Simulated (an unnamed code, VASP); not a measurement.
**Two plane-wave programs on La2ZrO3**

```
La Zr O
1.0
     4.71867    0.00000    0.00000
    -2.35934    4.08649    0.00000
     0.00000    0.00000    9.18029
La Zr O
2 1 3
Direct
  0.33333 0.66667 0.00000
  0.66667 0.33333 0.00000
  0.00000 0.00000 0.50000
  0.00000 0.00000 0.70778
  0.00000 0.00000 0.29222
  0.00000 0.00000 0.00000
```

Alike in both runs: functional PBE; k mesh 6 × 6 × 4; occupations gaussian, width 0.1 eV; no spin polarisation.

The unnamed code relaxed the structure, and its values are those at the end. VASP's run is a single point on that final structure, the one shown.

```csv
,VASP,unnamed code
version,VASP 6.6.1,unnamed code
potentials or method,"VASP PAW PBE potentials, release 64 (La, Zr_sv, O)","scalar-relativistic, plane waves, PAW"
plane-wave cutoff (eV),520,420
valence electrons in the cell,52,52
```

VASP gave:

| Item | Value |
| --- | --- |
| gap on the k mesh at the Fermi level (eV) | none |
| pressure (GPa) | 0.0 |
| rms of the force components (eV/Å) | 0.044 |

**Question.** What did the unnamed code give for the same quantities?

**Answer.** gap on the k mesh at the Fermi level (eV): none; pressure (GPa): 0.0; rms of the force components (eV/Å): 0.001.

A gap of «none» marks a metal or a gap that the smearing closes.

Neither program's run includes spin-orbit coupling.

Run times:

- unnamed code: 128 s of wall time on 1 thread of an Arm Neoverse V1, started by `dft run input.yaml --threads 1 --pin off --max-ram 2560MiB --backend cpu --events-out ev --progress --plain --runs-dir out`.

Each run was timed once on a shared host, so it is rough. The unnamed code's time covers its whole relaxation, of 15 steps. The unnamed code was a development build. These times show the scale of the cost.
